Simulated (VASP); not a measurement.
Ag: single point with r2SCAN

The system is Ag.

```
CELL_PARAMETERS angstrom
0.00000 2.07375 2.07375
2.07375 0.00000 2.07375
2.07375 2.07375 0.00000
ATOMIC_POSITIONS crystal
Ag 0.00000 0.00000 0.00000
```

This cell differs from its parent crystal: strain +0.015 along x and y, +0.015 along z.

```yaml
Program: VASP 6.6.1
Task: single point
Functional: r2SCAN
Potentials_or_basis: VASP PAW PBE potentials, release 64 (Ag)
Cutoff: 520 eV
k_mesh: 20 × 20 × 20
Occupations: gaussian, width 0.15 eV
Spin: no spin polarisation
Dipole_correction: no
Further_INCAR_settings: ALGO = Normal; EDIFF = 1e-06; NBANDS = 12
```

The pressure is -2.9 GPa. The band gap on the k mesh is zero (an odd number of electrons rules out a gap without spin polarisation).

Levels at points of the mesh, in eV from the Fermi level:
```csv
k point,band 2,band 3,band 4,band 5,band 6,band 7,band 8,band 9,band 10,band 11
"(0.00, 0.00, 0.00)",-4.99,-4.99,-4.99,-4.03,-4.03,16.52,19.97,19.97,19.97,24.82
"(0.50, 0.00, 0.00)",-5.01,-5.01,-3.27,-3.27,-0.22,3.44,15.76,18.11,18.11,22.93
"(0.50, 0.50, 0.00)",-6.41,-3.31,-3.07,-3.07,1.76,6.61,10.88,10.88,17.12,17.25
```

Wall time 2.5 min on 1 thread of Intel(R) Xeon(R) Platinum 8259CL CPU @ 2.50GHz (Skylake/Cascade Lake), with other jobs on the host, peak memory 0.19 GiB.

Caveat: the cell differs from its parent crystal (strain +0.015 along x and y, +0.015 along z); the PAW data sets were made with another functional, which shifts forces and pressure a little.
